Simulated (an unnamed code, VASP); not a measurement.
# One calculation of SnO, two programs

```
Sn O
1.0
     3.82017    0.00000    0.00000
     0.00000    3.82017    0.00000
     0.00000    0.00000   22.22607
Sn O
4 4
Cartesian
  1.9101 0.0000 4.5000
  0.0000 1.9101 6.8630
  0.9550 3.8202 11.0630
  2.8651 1.9101 13.4261
  0.0000 0.0000 5.6815
  1.9101 1.9101 5.6815
  2.8651 3.8202 12.2446
  0.9550 1.9101 12.2446
```

Alike in both runs: task single point; functional PBE; dispersion D3(BJ); k mesh 7 × 7 × 1; occupations gaussian, width 0.05 eV; no spin polarisation.

|  | VASP | unnamed code |
| --- | --- | --- |
| version | VASP 6.6.1 | unnamed code |
| potentials or method | VASP PAW PBE potentials, release 64 (Sn_d, O) | scalar-relativistic, plane waves, PAW |
| plane-wave cutoff (eV) | 520 | 420 |
| valence electrons in the cell | 80 | 80 |

```tsv
	VASP	unnamed code	unnamed code less VASP
gap on the k mesh at the Fermi level (eV)	2.56	2.60	+0.045
least direct gap on the mesh (eV)	2.58	2.62	+0.043
rms of the force components (eV/Å)	0.054	0.022	-0.0320
```

How long it took:

- unnamed code: 31 s of wall time on 1 thread of an Arm Neoverse V1, started by `dft run input.yaml --threads 1 --pin off --max-ram 3072MiB --backend cpu --events-out ev --progress --plain --runs-dir out`.

Each time is that of a single run on a host shared with other jobs, which can slow it. A run may also have computed things that aren't shown. The unnamed code was a development build.
